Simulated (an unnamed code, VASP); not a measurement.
**Ge: VASP beside the unnamed code**

```
Ge
1.0
     1.60296   -2.79504    0.00000
     1.60296    2.79504    0.00000
     0.00000    0.00000    4.07412
Ge
2
Direct
  0.66655 0.33345 0.25000
  0.33345 0.66655 0.75000
```

Alike in both runs: task single point; functional PBEsol; dispersion D3(BJ); k mesh 20 × 20 × 12; occupations gaussian, width 0.15 eV; no spin polarisation.

|  | VASP | unnamed code |
| --- | --- | --- |
| version | VASP 6.6.1 | unnamed code |
| potentials or method | VASP PAW PBE potentials, release 64 (Ge_d) | scalar-relativistic, plane waves, PAW |
| plane-wave cutoff (eV) | 520 | 420 |
| valence electrons in the cell | 28 | 28 |

VASP gave:

| Quantity | Value |
| --- | --- |
| gap on the k mesh at the Fermi level (eV) | none |
| pressure (GPa) | -0.7 |
| traceless stress, the component that is largest in VASP (GPa) | -0.35 |
| rms of the force components (eV/Å) | 0.009 |

Question: Estimate the unnamed code's values.

Answer: gap on the k mesh at the Fermi level (eV): none; pressure (GPa): -0.7; traceless stress, the component that is largest in VASP (GPa): -0.36; rms of the force components (eV/Å): 0.009.

VASP's potentials were made for PBE, not for PBEsol. Atom by atom the forces differ by 0.000 eV/Å (rms over components). A gap of «none» marks a metal or a gap that the smearing closes.

Time and hardware:

|  | VASP | unnamed code |
| --- | --- | --- |
| wall time | not given | 21 s |
| run on | 1 core | 1 thread |
| processor | Intel Xeon Platinum 8259CL (Skylake/Cascade Lake) | Arm Neoverse V1 |
| launch command | `mpirun -np 1 vasp_std > vasp.out` | `dft run input.yaml --threads 1 --pin off --max-ram 2560MiB --backend cpu --events-out ev --progress --plain --runs-dir out` |

Each run was timed once on a host shared with other jobs, which can slow it. A time includes anything else that the run computed. The unnamed code was a development build.
